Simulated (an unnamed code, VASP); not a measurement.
# Two plane-wave programs on AlCdO4

```
Al Cd O
1.0
     3.45318    0.00000    0.00000
     0.00000    3.45318    0.00000
     0.00000    0.00000    6.60398
Al Cd O
1 1 4
Direct
  0.00000 0.00000 0.00000
  0.50000 0.50000 0.50000
  0.00000 0.00000 0.61993
  0.50000 0.00000 0.00000
  0.00000 0.50000 0.00000
  0.00000 0.00000 0.38007
```

Alike in both runs: task relaxation of cell and atoms; functional PBE; k mesh 12 × 12 × 6; occupations gaussian, width 0.1 eV; no spin polarisation.

|  | VASP | unnamed code |
| --- | --- | --- |
| version | VASP 6.6.1 | unnamed code |
| potentials or method | VASP PAW PBE potentials, release 64 (Al, Cd, O) | scalar-relativistic, plane waves, PAW |
| plane-wave cutoff (eV) | 600 | 420 |
| valence electrons in the cell | 39 | 47 |

VASP gave:

* gap on the k mesh at the Fermi level, each at its own relaxed structure (eV): none
* relaxed volume (Å³/atom): 12.96
* relaxed length of the cell vector where the two differ most in proportion (Å): 6.499

Task: What did the unnamed code give for the same quantities?

Result: gap on the k mesh at the Fermi level, each at its own relaxed structure (eV): none; relaxed volume (Å³/atom): 13.13; relaxed length of the cell vector where the two differ most in proportion (Å): 6.605.

A gap of «none» marks a metal or a gap that the smearing closes. VASP's potentials hold 39 valence electrons a cell and the unnamed code's 47, so a difference there can come from the potentials and not from the codes.

How long it took:

|  | VASP | unnamed code |
| --- | --- | --- |
| wall time | not given | 22 s |
| run on | 1 core | 1 thread |
| processor | Intel Xeon 6975P-C (Granite Rapids) | Intel Xeon 6975P-C (Granite Rapids) |
| launch command | `mpirun -np 1 vasp_std > vasp.out` | `dft run input.yaml --threads 1 --pin off --max-ram 2048MiB --backend cpu --events-out ev --progress --plain --runs-dir out` |

Each run was timed once on a shared host, so it is rough. The unnamed code's time covers its whole relaxation, of 3 steps. The unnamed code was a development build.
